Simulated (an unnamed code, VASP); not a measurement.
SiO2: VASP beside the unnamed code

```
Si O
1.0
     4.11412    0.00000    0.00000
     0.00000    5.08125    0.00000
     0.00000    0.00000    4.52716
Si O
4 8
Direct
  0.50000 0.34769 0.75000
  0.00000 0.15231 0.25000
  0.50000 0.65231 0.25000
  0.00000 0.84769 0.75000
  0.26910 0.61758 0.57997
  0.76910 0.88242 0.42003
  0.23090 0.88242 0.07997
  0.73090 0.61758 0.92003
  0.26910 0.38242 0.07997
  0.76910 0.11758 0.92003
  0.23090 0.11758 0.57997
  0.73090 0.38242 0.42003
```

Alike in both runs: task relaxation of cell and atoms; functional LDA; k mesh 6 × 4 × 4; occupations gaussian, width 0.1 eV; no spin polarisation.

|  | VASP | unnamed code |
| --- | --- | --- |
| version | VASP 6.6.1 | unnamed code |
| potentials or method | VASP PAW LDA potentials, release 64 (Si, O) | scalar-relativistic, plane waves, PAW |
| plane-wave cutoff (eV) | 600 | 420 |
| valence electrons in the cell | 64 | 64 |

```csv
,VASP,unnamed code,unnamed code less VASP
"gap on the k mesh at the Fermi level, each at its own relaxed structure (eV)",6.07,6.09,+0.023
relaxed volume (Å³/atom),7.54,7.52,-0.015
relaxed length of the cell vector where the two differ most in proportion (Å),4.467,4.462,-0.0046
```

LDA's correlation is that of Perdew and Zunger in VASP and of Perdew and Wang (1992) in the unnamed code.

Cost of the runs:

- unnamed code: 27 s of wall time on 2 threads of an Arm Neoverse V2, started by `dft run input.yaml --threads 2 --pin off --max-ram 5120MiB --backend cpu --events-out ev --progress --plain --runs-dir out`.

Each run was timed once on a host shared with other jobs, which can slow it. The unnamed code's time covers its whole relaxation, of 7 steps. The unnamed code was a development build.
